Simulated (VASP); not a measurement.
# Ga15H2N16 (a cell with a defect) in VASP: single point with PBE

Aim: the single point of Ga15H2N16 (a cell with a defect) with PBE.

Everything below comes from runs of VASP 6.6.1. Logs are shortened: lines on timing, memory, paths and dates and some standing lists are left out, and cuts for length are marked.

**1. The cell of the first run**

The cell holds a defect, 33 atoms: a = 6.437 Å, b = 6.437 Å, c = 10.487 Å, α = 90.00°, β = 90.00°, γ = 120.00°.

**2. Single point, PBE, collinear spin**

INCAR

```
SYSTEM = Ga15H2N16
PREC = Accurate
ENCUT = 520
EDIFF = 1E-6
ISMEAR = 0
SIGMA = 0.01
LREAL = Auto
LASPH = .TRUE.
NELM = 150
ALGO = Normal
ISIF = 2
LWAVE = .FALSE.
LCHARG = .FALSE.
ISPIN = 2
MAGMOM = 0.01 0.01 0.01 0 0.01 0.01 0.01 0.01 0.01 0.01 0.01 0.01 0.01 0.01 0.01 0.02 0.05 0.12 0.05 0.05 0.07 0.04 0.05 0.03 0.06 0.09 0.63 0.6 0.08 0.1 0.05 0 0
LORBIT = 11
NUPDOWN = 3.0
GGA = PE
NBANDS = 164
```

KPOINTS

```
Automatic mesh
0
Gamma
  1 1 1
  0.25 0.25 0.25
```

POSCAR

```
Ga15H2N16
1.0
    6.4372426900      0.0000000029      0.0000000000
   -3.2186213475      5.5748156986      0.0000000000
    0.0000000000      0.0000000000     10.4870679900
Ga N H
15 16 2
Direct
    0.3312875056      0.1640945940      0.2453129561
    0.1690885084      0.3419149596      0.5015954181
    0.3227012131      0.1618476632      0.7504187674
    0.1635515121      0.3332071248      0.9993422561
    0.3328694521      0.6639441305      0.2480908376
    0.1762762354      0.8396013225      0.5018873324
    0.3307752138      0.6651942589      0.7514772278
    0.1644485360      0.8309489581      0.9985632289
    0.8320059342      0.1630967482      0.2460213742
    0.8341441574      0.1613718743      0.7508819057
    0.6647768828      0.3316164300      0.9988755468
    0.8312790003      0.6591042500      0.2456524092
    0.6592580544      0.8296306732      0.5019873904
    0.8354851568      0.6726887723      0.7496604021
    0.6636990683      0.8301621095      0.9993939645
    0.3230397381      0.1687954419      0.4339572693
    0.1644301787      0.3312373106      0.1873339462
    0.3307536613      0.1653027949      0.9399057774
    0.1640165622      0.3343967081      0.6885981489
    0.3332606216      0.6685366695      0.4365266899
    0.1653305197      0.8306677086      0.1876637742
    0.3318932680      0.6651379431      0.9393751975
    0.1656555343      0.8328099450      0.6893697392
    0.8414665635      0.1625855733      0.4357044967
    0.6640566230      0.3284336087      0.1882322181
    0.8308322254      0.1631536923      0.9395178911
    0.6625910288      0.3317514575      0.7100693841
    0.8548067604      0.7061223087      0.4305796994
    0.6658504559      0.8302617819      0.1883696265
    0.8317993356      0.6647462632      0.9390780700
    0.6617965089      0.8313444347      0.6885790447
    0.4981570574      0.2744196011      0.4631463911
    0.7583671891      0.2523221365      0.4697729452
```

Potentials or basis: VASP PAW PBE potentials, release 64 (Ga_d, N, H).

On the command line:

```sh
$ cat potpaw_PBE.64/Ga_d/POTCAR potpaw_PBE.64/N/POTCAR potpaw_PBE.64/H/POTCAR > POTCAR
$ mpirun -np 1 vasp_std > vasp.out
```

OUTCAR:

```text
SYSTEM = Ga15H2N16
   PREC = Accurate
   ENCUT = 520
   EDIFF = 1E-6
   ISMEAR = 0
   LREAL = Auto
   LASPH = .TRUE.
   NELM = 150
   ISIF = 2
   ISPIN = 2
   LORBIT = 11
   NUPDOWN = 3.0
   GGA = PE

 ion  position               nearest neighbor table
   1  0.331  0.164  0.245-  25 1.95  21 1.95  17 1.96  16 1.98
   2  0.169  0.342  0.502-  20 1.94  24 1.96  16 1.96  19 1.96
   3  0.323  0.162  0.750-  27 1.94  23 1.94  19 1.96  18 1.99
   4  0.164  0.333  0.999-  22 1.95  26 1.96  18 1.97  17 1.97
   5  0.333  0.664  0.248-  29 1.96  17 1.96  21 1.97  20 1.98
   6  0.176  0.840  0.502-  28 1.95  20 1.95  23 1.97  16 1.97
[... 18 lines left out ...]
  25  0.664  0.328  0.188-  12 1.94   1 1.95   9 1.95  11 1.99
  26  0.831  0.163  0.940-   4 1.96  15 1.96  11 1.97  10 1.98
  27  0.663  0.332  0.710-   3 1.94  14 1.95  10 1.95
  28  0.855  0.706  0.431-  13 1.94   6 1.95  12 1.96
  29  0.666  0.830  0.188-   9 1.95   5 1.96  12 1.97  15 1.98
  30  0.832  0.665  0.939-   8 1.96  11 1.96  15 1.96  14 1.99
  31  0.662  0.831  0.689-  10 1.95  13 1.96   7 1.96  14 1.96
  32  0.498  0.274  0.463-  16 1.03
  33  0.758  0.252  0.470-  24 1.03

  LATTYP: Found a hexagonal cell.
 ALAT       =     6.4372426900
 C/A-ratio  =     1.6291242221

  Lattice vectors:

 A1 = (   6.4372426900,   0.0000000029,   0.0000000000)
 A2 = (  -3.2186213475,   5.5748156986,   0.0000000000)
 A3 = (   0.0000000000,   0.0000000000,  10.4870679900)

Analysis of symmetry for initial positions (statically):
=====================================================================
 Subroutine PRICEL returns:
 Original cell was already a primitive cell.

 Routine SETGRP: Setting up the symmetry group for a
 hexagonal supercell.

 Subroutine GETGRP returns: Found  1 space group operations
 (whereof  1 operations were pure point group operations)
 out of a pool of 24 trial point group operations.

The static configuration has the point symmetry C_1 .

Analysis of symmetry for dynamics (positions and initial velocities):
=====================================================================
 Subroutine PRICEL returns:
 Original cell was already a primitive cell.

 Routine SETGRP: Setting up the symmetry group for a
 hexagonal supercell.

 Subroutine GETGRP returns: Found  1 space group operations
 (whereof  1 operations were pure point group operations)
 out of a pool of 24 trial point group operations.

[... 196 lines left out ...]

 Free energy of the ion-electron system (eV)
  ---------------------------------------------------
  ext. energy  EPLUGINS =         0.00000000
  ---------------------------------------------------
  free energy    TOTEN  =      -195.55519611 eV

  energy without entropy =     -195.55519611  energy(sigma->0) =     -195.55519611

 E-fermi :   4.0352     XC(G=0): -11.3259

 val. band max:        8.5619127771   @ k =   0.2500   0.5000   0.2500
 cond. band min:       4.4355717262   @ k =  -0.2500   0.5000   0.2500
 fundamental gap:     -4.1263410509
 Fermi energy:         8.6819539553

 spin component 1

 k-point     1 :       0.2500    0.2500    0.2500
  band No.  band energies     occupation
      1     -11.3101      1.00000
      2     -10.9986      1.00000
      3     -10.7424      1.00000
      4     -10.6109      1.00000
      5     -10.4813      1.00000
      6     -10.4570      1.00000
[... 907 lines left out ...]
    149      10.5371      0.00000
    150      10.5730      0.00000
 Fermi energy:         4.0352241530

 spin component 2

 k-point     1 :       0.2500    0.2500    0.2500
  band No.  band energies     occupation
      1     -11.2238      1.00000
      2     -10.9159      1.00000
      3     -10.6220      1.00000
      4     -10.4838      1.00000
      5     -10.3931      1.00000
      6     -10.3466      1.00000
[... 907 lines left out ...]
    149      10.6542      0.00000
    150      10.7333      0.00000
 [bands above 150 left out]

------------------------ aborting loop because EDIFF is reached ----------------------------------------

  FORCE on cell =-STRESS in cart. coord.  units (eV):
  Direction    XX          YY          ZZ          XY          YZ          ZX
  --------------------------------------------------------------------------------------
  -------------------------------------------------------------------------------------
  Total        7.4232955      5.9900762     14.2274097      0.2768450      0.2244331     -0.0533189
  in kB       31.6026026     25.5010727     60.5692143      1.1785902      0.9554609     -0.2269902
  external PRESSURE =      39.2242965 kB  Pullay stress =       0.0000000 kB

 VOLUME and BASIS-vectors are now :
 -----------------------------------------------------------------------------
  energy-cutoff  :      520.00
  volume of cell :      376.34
      direct lattice vectors                 reciprocal lattice vectors
     6.437242690  0.000000003  0.000000000     0.155346015  0.089689064  0.000000000
    -3.218621348  5.574815699  0.000000000    -0.000000000  0.179378127  0.000000000
     0.000000000  0.000000000 10.487067990     0.000000000  0.000000000  0.095355537

 POSITION                                       TOTAL-FORCE (eV/Angst)
 -----------------------------------------------------------------------------------
      1.60442      0.91480      2.57261        -0.068552      0.035150     -0.113038
     -0.01203      1.90611      5.26027        -0.110612     -0.019606      0.025185
      1.55638      0.90227      7.86969        -0.030509      0.112961      0.085938
     -0.01965      1.85757     10.48017         0.126906     -0.031068     -0.003069
      0.00578      3.70137      2.60175        -0.093859      0.020485     -0.019909
     -1.56763      4.68062      5.26333         0.045785     -0.186620      0.045032
[... 25 lines left out ...]
      2.32351      1.52984      4.85705         0.075252     -0.073144      0.061659
      4.06966      1.40665      4.92654        -0.031319      0.067296     -0.012169
 -----------------------------------------------------------------------------------
    total drift:                                0.005755      0.006684      0.007659

  FREE ENERGIE OF THE ION-ELECTRON SYSTEM (eV)
  ---------------------------------------------------
  free  energy   TOTEN  =      -195.5551961060 eV

  energy  without entropy=     -195.5551961060  energy(sigma->0) =     -195.55519611

 total charge

# of ion       s       p       d       tot
------------------------------------------
    1        0.800   0.870  10.162  11.831
    2        0.802   0.881  10.164  11.847
    3        0.803   0.878  10.162  11.843
    4        0.798   0.868  10.163  11.829
    5        0.799   0.861  10.159  11.819
    6        0.801   0.870  10.156  11.828
[... 25 lines left out ...]
   32        0.628   0.085   0.000   0.713
   33        0.630   0.085   0.000   0.716
--------------------------------------------------
tot         33.251  52.802 152.411 238.464

 magnetization (x)

# of ion       s       p       d       tot
------------------------------------------
    1        0.008   0.004   0.001   0.013
    2        0.012   0.004   0.001   0.016
    3        0.004  -0.004   0.011   0.011
    4        0.005   0.005   0.003   0.013
    5        0.009   0.003   0.001   0.014
    6        0.011  -0.003   0.009   0.018
[... 25 lines left out ...]
   32        0.001   0.002   0.000   0.003
   33        0.001   0.002   0.000   0.003
--------------------------------------------------
tot          0.367   1.600   0.081   2.047
```

OSZICAR:

```text
N       E                     dE             d eps       ncg     rms          rms(c)
DAV:   1     0.477831057654E+04    0.47783E+04   -0.10445E+05  4168   0.308E+03
DAV:   2     0.109537878472E+04   -0.36829E+04   -0.34755E+04  3936   0.914E+02
[... 11 lines left out ...]
DAV:  14    -0.195555182640E+03   -0.30336E-03   -0.15697E-03  5536   0.402E-01    0.630E-02
DAV:  15    -0.195555193393E+03   -0.10753E-04   -0.61577E-04  4888   0.222E-01    0.280E-02
DAV:  16    -0.195555191769E+03    0.16243E-05   -0.84110E-05  5504   0.100E-01    0.152E-02
DAV:  17    -0.195555193322E+03   -0.15530E-05   -0.30327E-05  5456   0.419E-02    0.561E-03
DAV:  18    -0.195555196007E+03   -0.26854E-05   -0.20993E-05  5056   0.313E-02    0.373E-03
DAV:  19    -0.195555196106E+03   -0.98931E-07   -0.25481E-06  3240   0.224E-02
   1 F= -.19555520E+03 E0= -.19555520E+03  d E =-.401906E-21  mag=     3.0000
```

stdout:

```text
POSCAR found type information on POSCAR GaN H
 POSCAR found :  3 types and      33 ions
 scaLAPACK will be used
 LDA part: xc-table for (Slater+PW92), standard interpolation
 POSCAR, INCAR and KPOINTS ok, starting setup
 FFT: planning ... GRIDC
 FFT: planning ... GRID_SOFT
 FFT: planning ... GRID
 WAVECAR not read
 entering main loop
```

Wall time 37 min (1 thread of Intel Xeon Platinum 8259CL at 2.50GHz (Skylake/Cascade Lake), shared host); peak memory 0.86 GiB.

What came out:

| Item | Value |
| --- | --- |
| Free energy | -195.5552 eV |
| Pressure | 3.9 GPa |
| Largest force | 0.197 eV/Å |
| Net moment | 3.00 μB per cell |
| Site moments | Ga +0.01, +0.02 (each value once); N +0.05, +0.04, +0.09, +0.07, +0.06, +0.08, +0.52, +0.51 (each value once); H +0.00 μB |
| Valence electrons inside the program's atomic spheres | Ga 11.83, 11.85, 11.84, 11.82 (each value once); N 3.82, 3.73, 3.71, 3.72, 3.63 (each value once); H 0.71, 0.72 |

Forces on the atoms (eV/Å):
```
Ga  -0.069  0.035 -0.113
Ga  -0.111 -0.020  0.025
Ga  -0.031  0.113  0.086
Ga   0.127 -0.031 -0.003
Ga  -0.094  0.020 -0.020
Ga   0.046 -0.187  0.045
Ga  -0.006  0.034  0.015
Ga   0.068  0.029  0.035
Ga  -0.050  0.073  0.047
Ga  -0.069  0.024 -0.074
Ga  -0.002 -0.055 -0.022
Ga  -0.062  0.052  0.001
Ga   0.049  0.062  0.006
Ga  -0.130 -0.024 -0.029
Ga   0.036 -0.028 -0.016
N    0.012  0.050  0.063
N    0.043 -0.024  0.018
N   -0.048 -0.005 -0.026
N    0.057 -0.036  0.036
N   -0.043  0.096  0.010
N    0.046 -0.009 -0.013
N   -0.058  0.002 -0.017
N    0.070 -0.055 -0.116
N    0.008 -0.058 -0.057
N    0.029 -0.026  0.010
N   -0.042  0.051  0.034
N    0.111 -0.003 -0.038
N   -0.013 -0.017  0.038
N    0.039 -0.053 -0.037
N   -0.048  0.019 -0.006
N    0.093 -0.025  0.068
H    0.075 -0.073  0.062
H   -0.031  0.067 -0.012
```

Stress tensor (GPa, compression positive):
```
 3.16  0.12 -0.02
 0.12  2.55  0.10
-0.02  0.10  6.06
```

Caveat: the k points lie up to 0.56 Å⁻¹ apart; the total moment is fixed, so each spin has its own Fermi level and the state may be an excited one.
